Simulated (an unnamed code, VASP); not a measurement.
**Bi: VASP beside the unnamed code**

```
Bi
1.0
     3.48860   -3.13258    0.00000
     3.48860    3.13258    0.00000
    -1.26023    0.00000    3.11355
Bi
2
Direct
  0.75306 0.75306 0.85738
  0.24694 0.24694 0.14262
```

Alike in both runs: functional PBEsol; k mesh 4 × 4 × 7; occupations fermi-dirac, width 0.05 eV; non-collinear spin, spin-orbit coupling.

|  | VASP | unnamed code |
| --- | --- | --- |
| version | VASP 6.6.1 | unnamed code |
| potentials or method | VASP PAW PBE potentials, release 64 (Bi_d), cutoff 520 eV | all-electron LAPW, relativistic spinors |
| task | single point | band structure |

VASP gave:

```
pressure (GPa)                                                : -1.6
traceless stress, the component that is largest in VASP (GPa) : 0.58
rms of the force components (eV/Å)                            : 0.063
```

Problem. Which values does the unnamed code return?

Solution. Pressure (GPa): -1.4; traceless stress, the component that is largest in VASP (GPa): 0.45; rms of the force components (eV/Å): 0.058.

VASP's potentials were made for PBE, not for PBEsol. Atom by atom the forces differ by 0.005 eV/Å (rms over components). The unnamed code ran all-electron here, and VASP with PAW potentials.

Noted on the unnamed code's run: the k mesh is thin for a metal, which can move the energy by tens of meV per atom.

Run times:

- unnamed code: 295 s of wall time on 1 thread of an Intel Xeon at 2.5 GHz (Skylake/Cascade Lake), started by `dft run input.yaml --threads 1 --pin off --max-ram 3072MiB --backend cpu --events-out ev --progress --plain --runs-dir out`.

Each time is that of a single run on a host shared with other jobs, which can slow it. A time includes anything else that the run computed. The unnamed code was a development build. These times show the scale of the cost.
